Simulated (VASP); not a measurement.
# CrO2 (P-3m1) in VASP: further runs

The runs below take CrO2 through single point, with PBE.

Program: VASP 6.6.1. These are calculated values, not measurements. Logs are shortened: lines on timing, memory, paths and dates and some standing lists are left out, and cuts for length are marked.

**1. The cell of the first run**

It takes space group P-3m1 (No. 164, trigonal). Conventional cell: a = 2.894 Å, b = 2.894 Å, c = 5.343 Å, α = 90.00°, β = 90.00°, γ = 120.00°. Within 2.5 Å of Cr (site symmetry -3m) lie 6 O at 1.92 Å. O (site symmetry 3m) has 3 Cr at 1.92 Å and 3 O at 2.53 Å within 2.6 Å.

**2. Single point, PBE, collinear spin, antiferromagnetic start**

The input, INCAR:

```
SYSTEM = CrO2
PREC = Accurate
ENCUT = 600
EDIFF = 1E-6
ISMEAR = 0
SIGMA = 0.1
LREAL = .FALSE.
LASPH = .TRUE.
NELM = 200
ALGO = Normal
ISIF = 2
LWAVE = .FALSE.
LCHARG = .FALSE.
ISPIN = 2
MAGMOM = 3 -3 0 0 0 0
LORBIT = 11
LMAXMIX = 4
GGA = PE
NBANDS = 37
GGA_COMPAT = .FALSE.
KPAR = 4
```

The input, KPOINTS:

```
Automatic mesh
0
G
  18 18 4
  0 0 0
```

The input, POSCAR:

```
CrO2
1.0
    2.8937217999      0.0000000000      0.0000000000
   -1.4468609000      2.5060365902      0.0000000000
    0.0000000000      0.0000000000     10.6862546468
Cr O
2 4
Direct
    1.0000000000      0.0000000000      1.0000000000
    1.0000000000      0.0000000000      0.5000000000
    0.3333333333      0.6666666667      0.0887134882
    0.6666666667      0.3333333333      0.4112865118
    0.3333333333      0.6666666667      0.5887134882
    0.6666666667      0.3333333333      0.9112865118
```

Potentials or basis: VASP PAW PBE potentials, release 64 (Cr_pv, O).

Started as:

```
> cat potpaw_PBE.64/Cr_pv/POTCAR potpaw_PBE.64/O/POTCAR > POTCAR
> mpirun -np 4 vasp_std > vasp.out
```

OUTCAR:

```text
SYSTEM = CrO2
   PREC = Accurate
   ENCUT = 600
   EDIFF = 1E-6
   ISMEAR = 0
   LREAL = .FALSE.
   LASPH = .TRUE.
   NELM = 200
   ISIF = 2
   ISPIN = 2
   LORBIT = 11
   GGA = PE

 ion  position               nearest neighbor table
   1  0.000  0.000  0.000-   3 1.92   6 1.92   6 1.92   3 1.92   6 1.92   3 1.92
   2  0.000  0.000  0.500-   4 1.92   5 1.92   4 1.92   5 1.92   4 1.92   5 1.92
   3  0.333  0.667  0.089-   1 1.92   1 1.92   1 1.92
   4  0.667  0.333  0.411-   2 1.92   2 1.92   2 1.92
   5  0.333  0.667  0.589-   2 1.92   2 1.92   2 1.92
   6  0.667  0.333  0.911-   1 1.92   1 1.92   1 1.92

  LATTYP: Found a hexagonal cell.
 ALAT       =     2.8937217999
 C/A-ratio  =     3.6929101641

  Lattice vectors:

 A1 = (   2.8937217999,   0.0000000000,   0.0000000000)
 A2 = (  -1.4468609000,   2.5060365902,   0.0000000000)
 A3 = (   0.0000000000,   0.0000000000,  10.6862546468)

Analysis of symmetry for initial positions (statically):
=====================================================================
 Subroutine PRICEL returns following result:

  LATTYP: Found a hexagonal cell.
 ALAT       =     2.8937217999
 C/A-ratio  =     1.8464550820
[... 12 lines left out ...]
 Subroutine GETGRP returns: Found 12 space group operations
 (whereof 12 operations were pure point group operations)
 out of a pool of 24 trial point group operations.

The static configuration has the point symmetry D_3d.

Analysis of symmetry for dynamics (positions and initial velocities):
=====================================================================
 Subroutine PRICEL returns following result:

  LATTYP: Found a hexagonal cell.
 ALAT       =     2.8937217999
 C/A-ratio  =     1.8464550820
[... 12 lines left out ...]
 Subroutine GETGRP returns: Found 12 space group operations
 (whereof 12 operations were pure point group operations)
 out of a pool of 24 trial point group operations.

The dynamic configuration has the point symmetry D_3d.

Analysis of structural, dynamic, and magnetic symmetry:
=====================================================================
 Subroutine PRICEL returns following result:

  LATTYP: Found a hexagonal cell.
 ALAT       =     2.8937217999
 C/A-ratio  =     1.8464550820
[... 12 lines left out ...]
 Subroutine GETGRP returns: Found 12 space group operations
 (whereof 12 operations were pure point group operations)
 out of a pool of 24 trial point group operations.

The overall configuration has the point symmetry D_3d.

 Subroutine INISYM returns: Found 12 space group operations
 (whereof 12 operations are pure point group operations),
 and found     2 'primitive' translations

----------------------------------------------------------------------------------------

[... 138 lines left out ...]
  ext. energy  EPLUGINS =         0.00000000
  ---------------------------------------------------
  free energy    TOTEN  =       -49.40684549 eV

  energy without entropy =      -49.38837544  energy(sigma->0) =      -49.39761047

 E-fermi :   2.1710     XC(G=0):  -9.6338

 val. band max:        2.1643949707   @ k =  -0.2778  -0.3889   0.2500
 cond. band min:       2.1721175988   @ k =   0.0000   0.3889   0.2500
 fundamental gap:      0.0077226281
 Fermi energy:         2.1709709078

 spin component 1

 k-point     1 :       0.0000    0.0000    0.0000
  band No.  band energies     occupation
      1     -42.5862      1.00000
      2     -42.4885      1.00000
      3     -42.4885      1.00000
      4     -40.3368      1.00000
      5     -40.3029      1.00000
      6     -40.3029      1.00000
[... 925 lines left out ...]
     35      12.9061      0.00000
     36      13.2365      0.00000

 [... further k-points ...]

 spin component 2

 k-point     1 :       0.0000    0.0000    0.0000
  band No.  band energies     occupation
      1     -42.5862      1.00000
      2     -42.4885      1.00000
      3     -42.4885      1.00000
      4     -40.3368      1.00000
      5     -40.3029      1.00000
      6     -40.3029      1.00000
[... 925 lines left out ...]
     35      12.9061      0.00000
     36      13.2365      0.00000

 [... further k-points ...]

 [bands above 36 left out]

------------------------ aborting loop because EDIFF is reached ----------------------------------------

  FORCE on cell =-STRESS in cart. coord.  units (eV):
  Direction    XX          YY          ZZ          XY          YZ          ZX
  --------------------------------------------------------------------------------------
  -------------------------------------------------------------------------------------
  Total        0.2872791      0.2872791      0.0737871     -0.0000000      0.0000000      0.0000000
  in kB        5.9394329      5.9394329      1.5255313     -0.0000000      0.0000000      0.0000000
  external PRESSURE =       4.4681324 kB  Pullay stress =       0.0000000 kB

 VOLUME and BASIS-vectors are now :
 -----------------------------------------------------------------------------
  energy-cutoff  :      600.00
  volume of cell :       77.49
      direct lattice vectors                 reciprocal lattice vectors
     2.893721800  0.000000000  0.000000000     0.345575722  0.199518236  0.000000000
    -1.446860900  2.506036590  0.000000000     0.000000000  0.399036472  0.000000000
     0.000000000  0.000000000 10.686254647     0.000000000  0.000000000  0.093578156

 POSITION                                       TOTAL-FORCE (eV/Angst)
 -----------------------------------------------------------------------------------
      0.00000      0.00000      0.00000         0.000000      0.000000      0.000000
      0.00000      0.00000      5.34313         0.000000      0.000000      0.000000
     -0.00000      1.67069      0.94801         0.000000     -0.000000      0.062723
      1.44686      0.83535      4.39511        -0.000000     -0.000000     -0.062723
     -0.00000      1.67069      6.29114        -0.000000      0.000000      0.062723
      1.44686      0.83535      9.73824         0.000000     -0.000000     -0.062723
 -----------------------------------------------------------------------------------
    total drift:                                0.000000     -0.000000      0.000000

  FREE ENERGIE OF THE ION-ELECTRON SYSTEM (eV)
  ---------------------------------------------------
  free  energy   TOTEN  =       -49.4068454882 eV

  energy  without entropy=      -49.3883754450  energy(sigma->0) =      -49.39761047

 total charge

# of ion       s       p       d       tot
------------------------------------------
    1        0.358   6.446   4.061  10.865
    2        0.358   6.446   4.061  10.865
    3        1.577   3.423   0.000   5.000
    4        1.577   3.423   0.000   5.000
    5        1.577   3.423   0.000   5.000
    6        1.577   3.423   0.000   5.000
--------------------------------------------------
tot          7.024  26.584   8.123  41.731

 magnetization (x)

# of ion       s       p       d       tot
------------------------------------------
    1        0.028   0.020   2.026   2.073
    2       -0.028  -0.020  -2.026  -2.073
    3        0.000  -0.060   0.000  -0.060
    4       -0.000   0.060   0.000   0.060
    5       -0.000   0.060   0.000   0.060
    6        0.000  -0.060   0.000  -0.060
--------------------------------------------------
tot          0.000   0.000   0.000   0.000
```

It took 2.4 min on 4 MPI ranks of Intel Xeon 6975P-C (Granite Rapids), shared host; peak memory 0.73 GiB.

Results:

- Free energy: -49.4068 eV
- Pressure: 0.4 GPa
- Largest force: 0.063 eV/Å
- Band gap on the k mesh: zero (filled and empty bands overlap)
- Net moment: 0.00 μB per cell
- Site moments: Cr +2.07, -2.07; O -0.06, +0.06 (each value once) μB
- Valence electrons inside the program's atomic spheres: Cr 10.87; O 5.00

Forces on the atoms (eV/Å):
```
Cr   0.000  0.000  0.000
Cr   0.000  0.000  0.000
O    0.000  0.000  0.063
O    0.000  0.000 -0.063
O    0.000  0.000  0.063
O    0.000  0.000 -0.063
```

Stress tensor (GPa, compression positive):
```
0.59 0.00 0.00
0.00 0.59 0.00
0.00 0.00 0.15
```

Caveat: semilocal functionals often make such compounds metallic where correlation or magnetic order opens a gap, which also shifts bond lengths.

**3. Single point, PBE, collinear spin, ferromagnetic start**

This run uses another cell than the first one: it holds 3 atoms, not 6.

The input, INCAR:

```
PREC = Accurate
ENCUT = 520
EDIFF = 1E-6
ISMEAR = 0
SIGMA = 0.1
LREAL = F
LASPH = T
NELM = 150
ALGO = Normal
ISIF = 2
LWAVE = F
LCHARG = F
ISPIN = 2
MAGMOM = 3 0 0
LORBIT = 11
LMAXMIX = 4
GGA = PE
NBANDS = 23
```

The input, KPOINTS:

```
regular mesh
0
Gamma
  6 6 4
```

The input, POSCAR:

```
CrO2
1.0
    2.8314000000      0.0000000000      0.0000000000
   -1.4157000000      2.4520643283      0.0000000000
    0.0000000000      0.0000000000      4.5443900107
Cr O
1 2
Direct
    0.0000000000      0.0000000000      0.0000000000
    0.3333333333      0.6666666667      0.2458404764
    0.6666666667      0.3333333333      0.7541595236
```

Potentials or basis: VASP PAW PBE potentials, release 64 (Cr_pv, O).

Started as:

```
> cat potpaw_PBE.64/Cr_pv/POTCAR potpaw_PBE.64/O/POTCAR > POTCAR
> mpirun -np 1 vasp_std > vasp.out
```

It took 61 s on 1 thread of Intel Xeon 8259CL, shared host; peak memory 0.18 GiB.

Results (log left out):

| Property | Result |
| --- | --- |
| Free energy | -24.2739 eV |
| Pressure | -10.8 GPa |
| Largest force | 2.447 eV/Å |
| Band gap on the k mesh | zero (filled and empty bands overlap) |
| Net moment | 2.00 μB per cell |
| Site moments | Cr +2.05; O -0.06 μB |
| Valence electrons inside the program's atomic spheres | Cr 10.74; O 4.94 |

Forces on the atoms (eV/Å):
```
Cr   0.000  0.000  0.000
O    0.000  0.000 -2.447
O    0.000  0.000  2.447
```

Stress tensor (GPa, compression positive):
```
 -4.88   0.00   0.00
  0.00  -4.88   0.00
  0.00   0.00 -22.57
```

Levels at points of the mesh, in eV from the Fermi level:
Spin up:
```tsv
k point	band 11	band 12	band 13	band 14	band 15	band 16
(0.00, 0.00, 0.00)	-1.23	-1.23	-0.98	-0.06	2.84	2.84
(0.50, 0.00, 0.00)	-2.44	-1.08	-0.39	0.19	2.86	3.04
(0.00, 0.00, 0.50)	-1.36	-1.31	-1.31	0.38	2.97	2.97
(0.50, 0.00, 0.50)	-1.84	-1.28	-0.39	0.14	2.85	2.91
```
Spin down:
```csv
k point,band 9,band 10,band 11,band 12,band 13,band 14
"(0.00, 0.00, 0.00)",-1.32,-1.32,-1.08,1.12,1.12,1.76
"(0.50, 0.00, 0.00)",-3.62,-2.95,-2.47,0.71,2.18,2.38
"(0.00, 0.00, 0.50)",-3.03,-1.44,-1.44,1.10,1.10,2.03
"(0.50, 0.00, 0.50)",-3.46,-2.20,-1.88,0.63,2.17,2.34
```

Caveat: the k points lie up to 0.43 Å⁻¹ apart; an empty level that is flat over the whole mesh can mark a ghost state of the potentials, or a narrow d or f band; a cell with one magnetic atom can't hold antiferromagnetic order, which such compounds often take; semilocal functionals often make such compounds metallic where correlation or magnetic order opens a gap, which also shifts bond lengths; forces of over 1 eV/Å act on the atoms, so gaps and moduli don't describe the material at rest. With open d or f shells a metallic result of PBE can be an artefact of self-interaction; +U or a hybrid may open a gap.

**4. Single point, PBE**

This run uses another cell than the first one: it holds 3 atoms, not 6.

The input, INCAR:

```
PREC = Accurate
ENCUT = 520
EDIFF = 1E-6
ISMEAR = 0
SIGMA = 0.1
LREAL = F
LASPH = T
NELM = 60
ALGO = Normal
ISIF = 2
LWAVE = F
LCHARG = T
GGA = PE
LELF = T
LVHAR = T
NBANDS = 19
```

The input, KPOINTS:

```
Automatic mesh
0
Gamma
  18 18 8
```

The input, POSCAR:

```
CrO2
1.0
    2.8937217999      0.0000000000      0.0000000000
   -1.4468609000      2.5060365902      0.0000000000
    0.0000000000      0.0000000000      5.3431273234
Cr O
1 2
Direct
    0.0000000000      0.0000000000      0.0000000000
    0.3333333333      0.6666666667      0.1774269764
    0.6666666667      0.3333333333      0.8225730236
```

Potentials or basis: VASP PAW PBE potentials, release 64 (Cr_pv, O).

Started as:

```
> cat potpaw_PBE.64/Cr_pv/POTCAR potpaw_PBE.64/O/POTCAR > POTCAR
> mpirun -np 1 vasp_std > vasp.out
```

OUTCAR:

```text
PREC = Accurate
   ENCUT = 520
   EDIFF = 1E-6
   ISMEAR = 0
   LREAL = F
   LASPH = T
   NELM = 60
   ISIF = 2
   GGA = PE

 ion  position               nearest neighbor table
   1  0.000  0.000  0.000-   2 1.92   3 1.92   3 1.92   2 1.92   3 1.92   2 1.92
   2  0.333  0.667  0.177-   1 1.92   1 1.92   1 1.92
   3  0.667  0.333  0.823-   1 1.92   1 1.92   1 1.92

  LATTYP: Found a hexagonal cell.
 ALAT       =     2.8937217999
 C/A-ratio  =     1.8464550820

  Lattice vectors:

 A1 = (   2.8937217999,   0.0000000000,   0.0000000000)
 A2 = (  -1.4468609000,   2.5060365902,   0.0000000000)
 A3 = (   0.0000000000,   0.0000000000,   5.3431273234)

Analysis of symmetry for initial positions (statically):
=====================================================================
 Subroutine PRICEL returns:
 Original cell was already a primitive cell.

 Routine SETGRP: Setting up the symmetry group for a
 hexagonal supercell.

[... 164 lines left out ...]
  ---------------------------------------------------
  free energy    TOTEN  =       -23.99568130 eV

  energy without entropy =      -23.95646723  energy(sigma->0) =      -23.97607427

 E-fermi :   2.5770     XC(G=0):  -9.6566

 val. band max:        2.5768699282   @ k =   0.2222   0.1667   0.1250
 cond. band min:       2.5771178764   @ k =   0.4444   0.0556   0.0000
 fundamental gap:      0.0002479483
 Fermi energy:         2.5770190517

 k-point     1 :       0.0000    0.0000    0.0000
  band No.  band energies     occupation
      1     -41.6892      2.00000
      2     -41.6892      2.00000
      3     -41.3990      2.00000
      4     -17.4513      2.00000
      5     -15.3860      2.00000
      6      -3.5196      2.00000
[... 505 lines left out ...]
      6      -4.1358      2.00000
[... 11 lines left out ...]
     18      13.2122      0.00000
     19      14.7996      0.00000

 [... further k-points ...]

------------------------ aborting loop because EDIFF is reached ----------------------------------------

  FORCE on cell =-STRESS in cart. coord.  units (eV):
  Direction    XX          YY          ZZ          XY          YZ          ZX
  --------------------------------------------------------------------------------------
  -------------------------------------------------------------------------------------
  Total       -1.5700292     -1.5700292      0.5353728      0.0000000      0.0000000     -0.0000000
  in kB      -64.9200134    -64.9200134     22.1374282      0.0000000      0.0000000     -0.0000000
  external PRESSURE =     -35.9008662 kB  Pullay stress =       0.0000000 kB

 VOLUME and BASIS-vectors are now :
 -----------------------------------------------------------------------------
  energy-cutoff  :      520.00
  volume of cell :       38.75
      direct lattice vectors                 reciprocal lattice vectors
     2.893721800  0.000000000  0.000000000     0.345575722  0.199518236  0.000000000
    -1.446860900  2.506036590  0.000000000     0.000000000  0.399036472  0.000000000
     0.000000000  0.000000000  5.343127323     0.000000000  0.000000000  0.187156311

 POSITION                                       TOTAL-FORCE (eV/Angst)
 -----------------------------------------------------------------------------------
      0.00000      0.00000      0.00000        -0.000000      0.000000      0.000000
     -0.00000      1.67069      0.94801        -0.000000      0.000000      0.315735
      1.44686      0.83535      4.39511         0.000000     -0.000000     -0.315735
 -----------------------------------------------------------------------------------
    total drift:                                0.000000     -0.000000      0.000000

  FREE ENERGIE OF THE ION-ELECTRON SYSTEM (eV)
  ---------------------------------------------------
  free  energy   TOTEN  =       -23.9956812983 eV

  energy  without entropy=      -23.9564672321  energy(sigma->0) =      -23.97607427
```

OSZICAR:

```text
N       E                     dE             d eps       ncg     rms          rms(c)
DAV:   1     0.243975151482E+03    0.24398E+03   -0.13755E+04 10108   0.132E+03
DAV:   2    -0.169014899703E+02   -0.26088E+03   -0.25073E+03 11643   0.377E+02
DAV:   3    -0.322152179256E+02   -0.15314E+02   -0.15172E+02 11335   0.103E+02
DAV:   4    -0.324054938141E+02   -0.19028E+00   -0.18990E+00 12222   0.121E+01
DAV:   5    -0.324078560013E+02   -0.23622E-02   -0.23561E-02 11366   0.134E+00    0.277E+01
DAV:   6    -0.328843437567E+02   -0.47649E+00   -0.13985E+02 12299   0.883E+01    0.379E+01
DAV:   7    -0.256254357924E+02    0.72589E+01   -0.14366E+02 11034   0.943E+01    0.117E+01
DAV:   8    -0.241504577765E+02    0.14750E+01   -0.51374E+00 10951   0.214E+01    0.360E+00
DAV:   9    -0.240058154100E+02    0.14464E+00   -0.60396E-01 11754   0.591E+00    0.122E+00
DAV:  10    -0.239974703897E+02    0.83450E-02   -0.37577E-02 11113   0.149E+00    0.615E-01
DAV:  11    -0.239973299632E+02    0.14043E-03   -0.26832E-02 10924   0.154E+00    0.370E-01
DAV:  12    -0.239956636363E+02    0.16663E-02   -0.79375E-03 10687   0.898E-01    0.141E-01
DAV:  13    -0.239957903237E+02   -0.12669E-03   -0.53002E-04 10240   0.174E-01    0.102E-01
DAV:  14    -0.239956814031E+02    0.10892E-03   -0.52818E-04 10210   0.220E-01    0.836E-03
DAV:  15    -0.239956864195E+02   -0.50163E-05   -0.40593E-05 11809   0.460E-02    0.234E-02
DAV:  16    -0.239956810743E+02    0.53452E-05   -0.23461E-05 10473   0.476E-02    0.323E-03
DAV:  17    -0.239956812983E+02   -0.22399E-06   -0.54004E-07  5465   0.654E-03
   1 F= -.23995681E+02 E0= -.23976074E+02  d E =-.392141E-01
```

stdout:

```text
POSCAR found type information on POSCAR CrO
 POSCAR found :  2 types and       3 ions
 scaLAPACK will be used
 LDA part: xc-table for (Slater+PW92), standard interpolation
 POSCAR, INCAR and KPOINTS ok, starting setup
 FFT: planning ... GRIDC
 FFT: planning ... GRID_SOFT
 FFT: planning ... GRID
 WAVECAR not read
 entering main loop
```

Run time: 3.7 min. Hardware: 1 thread of Intel Xeon 8259CL, shared host; peak memory 0.3 GiB.

What came out:

```yaml
Free_energy: -23.9957 eV
Pressure: -3.6 GPa
Largest_force: 0.316 eV/Å
Band_gap_on_the_k_mesh: zero (bands 12 and 13 overlap by 0.75 eV)
```

Forces in eV/Å, atoms in the order of the input:
```
Cr   0.000  0.000  0.000
O    0.000  0.000  0.316
O    0.000  0.000 -0.316
```

Levels at points of the mesh, in eV from the Fermi level:
```tsv
k point	band 8	band 9	band 10	band 11	band 12	band 13	band 14	band 15	band 16	band 17
(0.00, 0.00, 0.00)	-5.97	-2.34	-2.16	-2.16	-0.68	-0.68	1.13	3.53	3.53	5.80
(0.50, 0.00, 0.00)	-5.02	-4.03	-3.49	-2.84	-0.18	-0.03	0.41	2.92	3.46	5.81
(0.00, 0.00, 0.50)	-5.83	-2.85	-2.16	-2.16	-0.68	-0.68	1.21	3.54	3.54	5.81
(0.50, 0.00, 0.50)	-5.09	-3.99	-3.47	-2.66	-0.20	-0.03	0.40	2.91	3.45	5.81
```

Caveat: the cell stands under tension; an empty level that is flat over the whole mesh can mark a ghost state of the potentials, or a narrow d or f band; the run has no spin polarisation; semilocal functionals often make such compounds metallic where correlation or magnetic order opens a gap, which also shifts bond lengths. With open d or f shells a metallic result of PBE can be an artefact of self-interaction; +U or a hybrid may open a gap.

(Part 1 of 2 ends here.)
